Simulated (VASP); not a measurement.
# WS2 (Tungstenite) in VASP: further runs, part 2 of 2

VASP 6.6.1.

### 4 Single point, PBE+D3(BJ)

Input file INCAR:

```
ALGO = Normal
DIPOL = 0.5 0.5 0.500
EDIFF = 1E-6
ENCUT = 520
GGA = PE
IDIPOL = 3
ISIF = 2
ISMEAR = 0
IVDW = 12
LASPH = True
LCHARG = False
LDIPOL = True
LREAL = False
LWAVE = False
NBANDS = 49
NELM = 100
PREC = Accurate
SIGMA = 0.02
```

Input file KPOINTS:

```
k-points
0
Gamma
  12 12 1
```

Input file POSCAR:

```
WS2
1.0
    3.1537892984      0.0000000000      0.0000000000
   -1.5768946492      2.7312616506      0.0000000000
    0.0000000000      0.0000000000     56.5862238292
S W
6 3
Direct
    0.3333333333      0.6666666667      0.3648689480
    0.3333333333      0.6666666667      0.4205330197
    0.6666666667      0.3333333333      0.4721679641
    0.6666666667      0.3333333333      0.5278320359
    0.3333333333      0.6666666667      0.5794669803
    0.3333333333      0.6666666667      0.6351310520
    0.6666666667      0.3333333333      0.3927009838
    0.3333333333      0.6666666667      0.5000000000
    0.6666666667      0.3333333333      0.6072990162
```

Potentials or basis: VASP PAW PBE potentials, release 64 (S, W_sv).

Run with:

```bash
cat potpaw_PBE.64/S/POTCAR potpaw_PBE.64/W_sv/POTCAR > POTCAR
mpirun -np 1 vasp_std > vasp.out
```

OUTCAR:

```text
EDIFF = 1E-6
   ENCUT = 520
   GGA = PE
   ISIF = 2
   ISMEAR = 0
   IVDW = 12
   LASPH = True
   LREAL = False
   NELM = 100
   PREC = Accurate
 IVDW          = 12

 ion  position               nearest neighbor table
   1  0.333  0.667  0.365-   7 2.41   7 2.41   7 2.41
   2  0.333  0.667  0.421-   7 2.41   7 2.41   7 2.41
   3  0.667  0.333  0.472-   8 2.41   8 2.41   8 2.41
   4  0.667  0.333  0.528-   8 2.41   8 2.41   8 2.41
   5  0.333  0.667  0.579-   9 2.41   9 2.41   9 2.41
   6  0.333  0.667  0.635-   9 2.41   9 2.41   9 2.41
   7  0.667  0.333  0.393-   1 2.41   1 2.41   1 2.41   2 2.41   2 2.41   2 2.41
[... 1207 lines left out ...]
  external pressure =        0.79 kB  Pullay stress =        0.00 kB

 VOLUME and BASIS-vectors are now :
 -----------------------------------------------------------------------------
  energy-cutoff  :      520.00
  volume of cell :      487.42
      direct lattice vectors                 reciprocal lattice vectors
     3.153789298  0.000000000  0.000000000     0.317078887  0.183065581  0.000000000
    -1.576894649  2.731261651  0.000000000     0.000000000  0.366131161  0.000000000
     0.000000000  0.000000000 56.586223829     0.000000000  0.000000000  0.017672146

 POSITION                                       TOTAL-FORCE (eV/Angst)
 -----------------------------------------------------------------------------------
     -0.00000      1.82084     20.64656         0.000000     -0.000000     -0.052873
     -0.00000      1.82084     23.79638         0.000000      0.000000      0.017112
      1.57689      0.91042     26.71820        -0.000000      0.000000     -0.000828
      1.57689      0.91042     29.86802        -0.000000      0.000000      0.000828
     -0.00000      1.82084     32.78985         0.000000      0.000000     -0.017112
     -0.00000      1.82084     35.93967        -0.000000     -0.000000      0.052873
      1.57689      0.91042     22.22147        -0.000000     -0.000000      0.029489
     -0.00000      1.82084     28.29311         0.000000      0.000000      0.000000
      1.57689      0.91042     34.36476         0.000000     -0.000000     -0.029489
 -----------------------------------------------------------------------------------
    total drift:                               -0.000000      0.000000      0.000000

  FREE ENERGIE OF THE ION-ELECTRON SYSTEM (eV)
  ---------------------------------------------------
  free  energy   TOTEN  =       -74.3686725533 eV

  energy  without entropy=      -74.3686725533  energy(sigma->0) =      -74.36867255

 vacuum level on the upper side and lower side of the slab         4.090         4.090
```

OSZICAR:

```text
N       E                     dE             d eps       ncg     rms          rms(c)
DAV:   1     0.723282578768E+03    0.72328E+03   -0.39855E+04  2286   0.131E+03
DAV:   2    -0.919277860645E+01   -0.73248E+03   -0.71461E+03  2524   0.321E+02
DAV:   3    -0.726894433434E+02   -0.63497E+02   -0.62767E+02  2241   0.932E+01
[... 14 lines left out ...]
DAV:  18    -0.708422463193E+02   -0.46077E-04   -0.27367E-06  1804   0.525E-03    0.306E-03
DAV:  19    -0.708422510674E+02   -0.47481E-05   -0.14899E-07  1348   0.149E-03    0.311E-03
DAV:  20    -0.708422623486E+02   -0.11281E-04   -0.54193E-08  1284   0.106E-03    0.199E-03
DAV:  21    -0.708423080706E+02   -0.45722E-04   -0.14578E-06  1508   0.255E-03    0.390E-03
DAV:  22    -0.708423088883E+02   -0.81767E-06   -0.63136E-08  1260   0.936E-04
   1 F= -.74368673E+02 E0= -.74368673E+02  d E =-.420839E-93
```

stdout:

```text
POSCAR found type information on POSCAR S W
 POSCAR found :  2 types and       9 ions
 scaLAPACK will be used
 LDA part: xc-table for (Slater+PW92), standard interpolation
 -----------------------------------------------------------------------------
|                                                                             |
|           W    W    AA    RRRRR   N    N  II  N    N   GGGG   !!!           |
|           W    W   A  A   R    R  NN   N  II  NN   N  G    G  !!!           |
|           W    W  A    A  R    R  N N  N  II  N N  N  G       !!!           |
|           W WW W  AAAAAA  RRRRR   N  N N  II  N  N N  G  GGG   !            |
|           WW  WW  A    A  R   R   N   NN  II  N   NN  G    G                |
|           W    W  A    A  R    R  N    N  II  N    N   GGGG   !!!           |
|                                                                             |
|     One of the lattice vectors is very long (>50 A), but AMIN is rather     |
|     large. This can spoil convergence since charge sloshing might occur     |
|     along the long lattice vector. If problems with convergence are         |
|     observed, try to decrease AMIN to a smaller value (e.g. 0.01).          |
|     Note: This warning only applies if the self-consistency cycle is        |
|     used.                                                                   |
|                                                                             |
 -----------------------------------------------------------------------------

 POSCAR, INCAR and KPOINTS ok, starting setup
 FFT: planning ... GRIDC
 FFT: planning ... GRID_SOFT
 FFT: planning ... GRID
 WAVECAR not read
 entering main loop
```

Run time: 19 min. Hardware: 1 thread of Intel Xeon Platinum 8375C at 2.90GHz (Ice Lake), shared host; peak memory 0.74 GiB.

Results:

- Free energy: -74.3687 eV
- Largest force: 0.053 eV/Å
- Band gap on the k mesh: 1.15 eV, indirect (least direct gap 1.87 eV)
- Dispersion energy per atom: -0.392 eV

Forces on the atoms (eV/Å):
```
S    0.000  0.000 -0.053
S    0.000  0.000  0.017
S    0.000  0.000 -0.001
S    0.000  0.000  0.001
S    0.000  0.000 -0.017
S    0.000  0.000  0.053
W    0.000  0.000  0.029
W    0.000  0.000  0.000
W    0.000  0.000 -0.029
```

Caveat: spin-orbit coupling is left out, which moves the levels of the heavy elements.

### 5 Single point, PBE+D3(BJ)

Input file INCAR:

```
PREC = Accurate
ENCUT = 520
EDIFF = 1E-7
ISMEAR = 0
SIGMA = 0.01
LREAL = F
LASPH = T
NELM = 100
ALGO = Normal
ISIF = 2
LWAVE = F
LCHARG = F
LDIPOL = T
IDIPOL = 3
DIPOL = 0.5 0.5 0.500
GGA = PE
IVDW = 12
NBANDS = 49
```

Input file KPOINTS:

```
Automatic mesh
0
Gamma
  12 12 1
```

Input file POSCAR:

```
WS2
1.0
    3.1559424601      0.0000000000      0.0000000000
   -1.5779712300      2.7331263433      0.0000000000
    0.0000000000      0.0000000000     56.5862238292
S W
6 3
Direct
    0.3333333333      0.6666666667      0.3647177964
    0.3333333333      0.6666666667      0.4204136915
    0.6666666667      0.3333333333      0.4721802867
    0.6666666667      0.3333333333      0.5278197133
    0.3333333333      0.6666666667      0.5795863085
    0.3333333333      0.6666666667      0.6352822036
    0.6666666667      0.3333333333      0.3925826122
    0.3333333333      0.6666666667      0.5000000000
    0.6666666667      0.3333333333      0.6074173878
```

Run with:

```bash
cat potpaw_PBE.64/S/POTCAR potpaw_PBE.64/W_sv/POTCAR > POTCAR
mpirun -np 1 vasp_std > vasp.out
```

Run time: 31 min. Hardware: 1 thread of Intel Xeon Platinum 8375C at 2.90GHz (Ice Lake), shared host; peak memory 0.72 GiB.

Results (log left out):

```yaml
Free_energy: -74.3691 eV
Largest_force: 0.004 eV/Å
Band_gap_on_the_k_mesh: 1.15 eV, indirect (least direct gap 1.86 eV)
Dispersion_energy_per_atom: -0.391 eV
```

Forces in eV/Å, atoms in the order of the input:
```
S    0.000  0.000 -0.004
S    0.000  0.000  0.003
S    0.000  0.000 -0.003
S    0.000  0.000  0.003
S    0.000  0.000 -0.003
S    0.000  0.000  0.004
W    0.000  0.000 -0.001
W    0.000  0.000  0.000
W    0.000  0.000  0.001
```

Levels at points of the mesh, in eV from the valence-band top:
```csv
k point,band 35,band 36,band 37,band 38,band 39,band 40,band 41,band 42,band 43,band 44
"(0.00, 0.00, 0.00)",-2.09,-1.90,-0.96,-0.36,0.00,2.37,2.37,2.38,2.38,2.40
"(0.50, 0.00, 0.00)",-1.77,-1.69,-1.61,-1.51,-1.46,2.41,2.43,2.44,2.72,2.85
```

Caveat: spin-orbit coupling is left out, which moves the levels of the heavy elements.

### 6 Relaxation of the atoms, PBE+D3(BJ) (equal strain along x and y -0.008)

Input file INCAR:

```
SYSTEM = WS2
ALGO = Normal
DIPOL = 0.5 0.5 0.500
EDIFF = 1E-7
EDIFFG = -0.003
ENCUT = 450
GGA = PE
GGA_COMPAT = .FALSE.
IBRION = 2
IDIPOL = 3
ISIF = 2
ISMEAR = 0
IVDW = 12
LASPH = .TRUE.
LCHARG = .FALSE.
LDIPOL = .TRUE.
LREAL = .FALSE.
LWAVE = .FALSE.
NELM = 120
NELMDL = -8
NELMIN = 4
NSW = 60
PREC = Accurate
SIGMA = 0.02
```

Input file KPOINTS:

```
k-points
0
G
  12 12 1
  0 0 0
```

Input file POSCAR:

```
WS2
1.0
    3.1341073008      0.0000000000      0.0000000000
   -1.5670536504      2.7142165407      0.0000000000
    0.0000000000      0.0000000000     32.2996392941
S W
2 1
Direct
    0.3333333333      0.6666666667      0.4512038790
    0.3333333333      0.6666666667      0.5487961210
    0.6666666667      0.3333333333      0.5000000000
```

Potentials or basis: VASP PAW PBE potentials, release 64 (S, W_sv).

Run with:

```bash
cat potpaw_PBE.64/S/POTCAR potpaw_PBE.64/W_sv/POTCAR > POTCAR
mpirun -np 1 vasp_std > vasp.out
```

OUTCAR:

```text
SYSTEM = WS2
   EDIFF = 1E-7
   EDIFFG = -0.003
   ENCUT = 450
   GGA = PE
   IBRION = 2
   ISIF = 2
   ISMEAR = 0
   IVDW = 12
   LASPH = .TRUE.
   LREAL = .FALSE.
   NELM = 120
   NELMDL = -8
   NELMIN = 4
   NSW = 60
   PREC = Accurate
 IVDW          = 12

 ion  position               nearest neighbor table
   1  0.333  0.667  0.451-   3 2.40   3 2.40   3 2.40
   2  0.333  0.667  0.549-   3 2.40   3 2.40   3 2.40
   3  0.667  0.333  0.500-   1 2.40   2 2.40   1 2.40   2 2.40   1 2.40   2 2.40

  LATTYP: Found a hexagonal cell.
 ALAT       =     3.1341073008
 C/A-ratio  =    10.3058498622

  Lattice vectors:

 A1 = (   3.1341073008,   0.0000000000,   0.0000000000)
 A2 = (  -1.5670536504,   2.7142165407,   0.0000000000)
 A3 = (   0.0000000000,   0.0000000000,  32.2996392941)

Analysis of symmetry for initial positions (statically):
=====================================================================
 Subroutine PRICEL returns:
 Original cell was already a primitive cell.

 Routine SETGRP: Setting up the symmetry group for a
[... 204 lines left out ...]

 dipolmoment           0.000000      0.000000     -0.000000 electrons x Angstroem

--------------------------------------- Ionic step        2  -------------------------------------------

 number of electron      25.9999998 magnetization

------------------------ aborting loop because EDIFF is reached ----------------------------------------
[... 36 lines left out ...]
--------------------------------------- Ionic step        3  -------------------------------------------

 number of electron      25.9999998 magnetization

 dipolmoment           0.000000      0.000000      0.000000 electrons x Angstroem

 Free energy of the ion-electron system (eV)
  ---------------------------------------------------
  ext. energy  EPLUGINS =         0.00000000
  ---------------------------------------------------
  free energy    TOTEN  =       -23.64414772 eV

  energy without entropy =      -23.64414772  energy(sigma->0) =      -23.64414772

 E-fermi :  -3.0242     XC(G=0):  -2.4502

 val. band max:       -3.2032238572   @ k =   0.3333   0.3333   0.0000
 cond. band min:      -1.2570071112   @ k =   0.1667   0.1667   0.0000
 fundamental gap:      1.9462167460
 Fermi energy:        -3.0241657636

 k-point     1 :       0.0000    0.0000    0.0000
  band No.  band energies     occupation
      1     -77.1857      2.00000
      2     -41.4561      2.00000
      3     -41.2526      2.00000
      4     -41.2526      2.00000
      5     -18.1069      2.00000
      6     -16.4931      2.00000
[... 359 lines left out ...]
      6     -15.4642      2.00000
[... 9 lines left out ...]
     16       0.8996      0.00000
     17       2.5650      0.00000

------------------------ aborting loop because EDIFF is reached ----------------------------------------

 vacuum level on the upper side and lower side of the slab       (xc-potential included)        -0.083        -0.083

 Edisp (eV)   -0.94374

 E8    (eV) :    -0.4247

  FORCE on cell =-STRESS in cart. coord.  units (eV):
  Direction    XX          YY          ZZ          XY          YZ          ZX
  --------------------------------------------------------------------------------------
  -------------------------------------------------------------------------------------
  Total       0.78767     0.78767    -0.02907     0.00000     0.00000     0.00000
  in kB       4.59304     4.59304    -0.16952     0.00000     0.00000     0.00000
  external pressure =        3.01 kB  Pullay stress =        0.00 kB
[... 18 lines left out ...]
  FREE ENERGIE OF THE ION-ELECTRON SYSTEM (eV)
  ---------------------------------------------------
  free  energy   TOTEN  =       -24.5878892304 eV

  energy  without entropy=      -24.5878892304  energy(sigma->0) =      -24.58788923

 reached required accuracy - stopping structural energy minimisation

 vacuum level on the upper side and lower side of the slab         2.333         2.333
```

CONTCAR:

```text
WS2
   1.00000000000000
     3.1341073008000002    0.0000000000000000    0.0000000000000000
    -1.5670536504000001    2.7142165406999998    0.0000000000000000
     0.0000000000000000    0.0000000000000000   32.2996392940999968
  S               W
     2     1
Direct
     0.3333333332999970    0.6666666667000030    0.4509156054293014
     0.3333333332999970    0.6666666667000030    0.5490843945706987
     0.6666666667000030    0.3333333332999970    0.5000000000000000

  0.00000000E+00  0.00000000E+00  0.00000000E+00
  0.00000000E+00  0.00000000E+00  0.00000000E+00
  0.00000000E+00  0.00000000E+00  0.00000000E+00
```

Wall time 2.6 min (1 thread of Intel Xeon Platinum 8488C (Sapphire Rapids), shared host); peak memory 0.4 GiB.

Results:

| Quantity | Value |
| --- | --- |
| Free energy | -24.5879 eV |
| Energy gained by relaxing | 0.6 meV/atom |
| Ionic steps | 3 |
| Band gap on the k mesh | 1.95 eV, indirect (least direct gap 2.04 eV) |
| Dispersion energy per atom | -0.315 eV |

Step by step:
```csv
step,energy change (eV),largest force (eV/Å),pressure (GPa)
1,0.0000,0.1887,0.50
2,-0.0017,0.0041,0.30
3,-0.0017,0.0001,0.30
```

Final structure:
```cif
data_structure
_symmetry_space_group_name_H-M 'P 1'
_symmetry_Int_Tables_number 1
_cell_length_a 3.1341
_cell_length_b 3.1341
_cell_length_c 32.2996
_cell_angle_alpha 90.000
_cell_angle_beta 90.000
_cell_angle_gamma 120.000
_cell_volume 274.76
loop_
_atom_site_label
_atom_site_type_symbol
_atom_site_fract_x
_atom_site_fract_y
_atom_site_fract_z
_atom_site_occupancy
S1 S 0.33333 0.66667 0.45092 1
S2 S 0.33333 0.66667 0.54908 1
W1 W 0.66667 0.33333 0.50000 1
```

Caveat: the cell differs from its parent crystal (equal strain along x and y -0.008); spin-orbit coupling is left out, which moves the levels of the heavy elements.

### 7 Overview

```tsv
task	cell	cutoff (eV)	smearing	gap on the mesh (eV)	largest force (eV/Å)
single point	a = 3.159, b = 3.159, c = 32.300 Å, angles 90.0, 90.0, 120.0°, 3 atoms	520	gaussian 0.02 eV	1.92	-
single point	a = 3.156, b = 3.156, c = 56.586 Å, angles 90.0, 90.0, 120.0°, 9 atoms	520	gaussian 0.02 eV	1.15	0.01
single point	a = 3.154, b = 3.154, c = 56.586 Å, angles 90.0, 90.0, 120.0°, 9 atoms	520	gaussian 0.02 eV	1.15	0.05
single point	a = 3.156, b = 3.156, c = 56.586 Å, angles 90.0, 90.0, 120.0°, 9 atoms	520	gaussian 0.01 eV	1.15	-
relaxation of the atoms	atoms relaxed from a = 3.134, b = 3.134, c = 32.300 Å, angles 90.0, 90.0, 120.0°, 3 atoms	450	gaussian 0.02 eV	1.95	-
```

Alike in all rows: level PBE+D3(BJ); potentials or basis VASP PAW PBE potentials, release 64 (S, W_sv); no spin polarisation; k mesh 12 × 12 × 1.

Caveats: spin-orbit coupling is left out, which moves the levels of the heavy elements.

Total energies depend on the potentials used, so only differences within one code and one set of settings carry meaning.
